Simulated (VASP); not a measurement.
Here is a VASP 6.6.1 calculation.

POSCAR

```
Li2O
1.0
    0.0000000000      2.2863684468      2.2863684468
    2.2228074039      0.0000000000      2.2863684468
    2.2228074039      2.2863684468      0.0000000000
O Li
1 2
Direct
    0.0000000000      0.0000000000      0.0000000000
    0.2500000000      0.2500000000      0.2500000000
    0.7500000000      0.7500000000      0.7500000000
```

The input INCAR.step1:

```
SYSTEM = Li2O
PREC = Accurate
ENCUT = 520
ISMEAR = 0
SIGMA = 0.01
LREAL = .False.
LASPH = .True.
NELM = 60
NBANDS = 13
GGA = PE
ALGO = Normal
EDIFF = 1E-4
LWAVE = .True.
LCHARG = .False.
```

The input INCAR.step2:

```
SYSTEM = Li2O
PREC = Accurate
ENCUT = 520
EDIFF = 1E-6
ISMEAR = 0
SIGMA = 0.01
LREAL = .False.
LASPH = .True.
NELM = 60
ALGO = Normal
ISIF = 2
LWAVE = .False.
LCHARG = .False.
METAGGA = R2SCAN
LMIXTAU = .True.
NBANDS = 13
ISTART = 1
```

The input KPOINTS:

```
Automatic mesh
0
Gamma
  10 10 10
  0 0 0
```

Potentials or basis: VASP PAW PBE potentials, release 64 (O, Li_sv).

Run with:

```bash
$ cat potpaw_PBE.64/O/POTCAR potpaw_PBE.64/Li_sv/POTCAR > POTCAR
$ cp INCAR.step1 INCAR
$ mpirun -np 1 vasp_std > vasp.out
$ cp INCAR.step2 INCAR
$ mpirun -np 1 vasp_std > vasp.out
```

What does it give for the band gap on the k mesh?

5.66 eV, indirect (least direct gap 6.54 eV).

Caveat: the cell differs from its parent crystal (uniaxial x strain -2.8%). A k mesh can miss the band edges.

Run time: the r2SCAN single point behind this (3 atoms in its input) took 90 s on one MPI rank of AMD EPYC 7R43 (Zen 3). The host was shared, so the time is rough.
